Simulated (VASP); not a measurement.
Write the native input for VASP 6.6.1 that does the following.

| Item | Value |
| --- | --- |
| Task | relaxation of cell and atoms |
| Functional | revPBE |
| Potentials or basis | VASP PAW PBE potentials, release 64 (Mn_pv) |
| Cutoff | 600 eV |
| k mesh | 9 × 9 × 13 |
| Occupations | fermi-dirac, width 0.1 eV |
| Spin | no spin polarisation |
| Dipole correction | no |
| Further INCAR settings | ALGO = Normal; EDIFF = 1e-07; IBRION = 2; EDIFFG = -0.01; NSW = 80; ISIF = 3 |

The structure of Mn lies in POSCAR:

```
Mn
1.0
    4.0493320461      0.0000000000      0.0000000000
   -2.0246660230      3.5068244202      0.0000000000
    0.0000000000      0.0000000000      2.4822405442
Mn
3
Direct
    0.0000000000      0.0000000000      0.0000000000
    0.3333333333      0.6666666667      0.5000000000
    0.6666666667      0.3333333333      0.5000000000
```

This isn't the form of Mn at room conditions, which is a 58-atom cubic cell.

One way to write it, as run:

INCAR

```
  PREC = Accurate
  ENCUT = 600
  EDIFF = 1E-7
  ISMEAR = -1
  SIGMA = 0.1
  LREAL = False
  LASPH = True
  NELM = 60
  ALGO = Normal
  ISIF = 3
  LWAVE = False
  LCHARG = False
  GGA = RE
  IBRION = 2
  NSW = 80
  EDIFFG = -0.01
```

KPOINTS

```
regular mesh
0
Gamma
  9 9 13
```

Potentials or basis: VASP PAW PBE potentials, release 64 (Mn_pv).

Run with:

```bash
$ cat potpaw_PBE.64/Mn_pv/POTCAR > POTCAR
$ mpirun -np 1 vasp_std > vasp.out
```

Results of the run:

| Quantity | Value |
| --- | --- |
| Relaxed volume | 10.95 Å³/atom |
| Relaxed cell | a = 3.927 Å, b = 3.927 Å, c = 2.461 Å, α = 90.00°, β = 90.00°, γ = 120.00° |
| Space group after relaxing (to 0.1 Å) | P6/mmm (No. 191) |
| Energy gained by relaxing | 45.3 meV/atom |
| Ionic steps | 9 |
| Pressure after relaxing | 0.0 GPa |
| Band gap on the k mesh | zero (an odd number of electrons rules out a gap without spin polarisation) |

Caveat: the PAW data sets were made with another functional, which shifts forces and pressure a little; the run has no spin polarisation.

Run time: 8.4 min on 1 thread of Intel Xeon 8259CL (shared host), peak memory 0.21 GiB.
